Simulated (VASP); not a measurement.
Wanted: the native input for a VASP 6.6.1 run.

| Quantity | Value |
| --- | --- |
| Task | relaxation of cell and atoms |
| Functional | LDA |
| Potentials or basis | VASP PAW LDA potentials, release 64 (Ag) |
| Cutoff | 500 eV |
| k mesh | 18 × 18 × 18 |
| Occupations | gaussian, width 0.1 eV |
| Spin | no spin polarisation |
| Dipole correction | no |
| Further INCAR settings | ALGO = Normal; EDIFF = 1e-07; IBRION = 2; EDIFFG = -0.002; NSW = 100; ISIF = 3 |

The structure of Ag lies in POSCAR:

```
Ag
1.0
    0.0000000000      2.0300000000      2.0300000000
    2.0300000000      0.0000000000      2.0300000000
    2.0300000000      2.0300000000      0.0000000000
Ag
1
Direct
    0.0000000000      0.0000000000      0.0000000000
```

The input as run:

INCAR

```
SYSTEM = Ag
PREC     = Accurate       ! precision mode
ENCUT    = 500            ! plane-wave cutoff, eV
EDIFF    = 1E-7           ! SCF threshold, eV
ISMEAR   = 0              ! smearing method
SIGMA    = 0.1            ! smearing width, eV
LREAL    = .FALSE.        ! projectors in reciprocal space
LASPH    = .TRUE.         ! aspherical terms in the spheres
NELM     = 120            ! most SCF steps
ALGO     = Normal         ! electronic algorithm
ISIF     = 3              ! what is computed and relaxed
LWAVE    = .FALSE.        ! write WAVECAR
LCHARG   = .FALSE.        ! write CHGCAR
GGA      = CA             ! functional
IBRION   = 2              ! ionic algorithm
NSW      = 100            ! ionic steps
EDIFFG   = -0.002         ! ionic threshold
GGA_COMPAT= .FALSE.      
NELMIN   = 4
```

KPOINTS

```
regular mesh
0
G
  18 18 18
  0 0 0
```

Potentials or basis: VASP PAW LDA potentials, release 64 (Ag).

Command:

```sh
$ cat potpaw_LDA.64/Ag/POTCAR > POTCAR
$ mpirun -np 1 vasp_std > vasp.out
```

It gave:

```
Relaxed volume                        : 16.04 Å³/atom
Relaxed cell                          : a = 2.831 Å, b = 2.831 Å, c = 2.831 Å, α = 60.00°, β = 60.00°, γ = 60.00°
Space group after relaxing (to 0.1 Å) : Fm-3m (No. 225)
Energy gained by relaxing             : 11.7 meV/atom
Ionic steps                           : 6
Pressure after relaxing               : 0.0 GPa
Band gap on the k mesh                : zero (an odd number of electrons rules out a gap without spin polarisation)
```

It took 57 s on 1 thread of Intel Xeon 8481C, with other jobs on the host, peak memory 0.16 GiB.
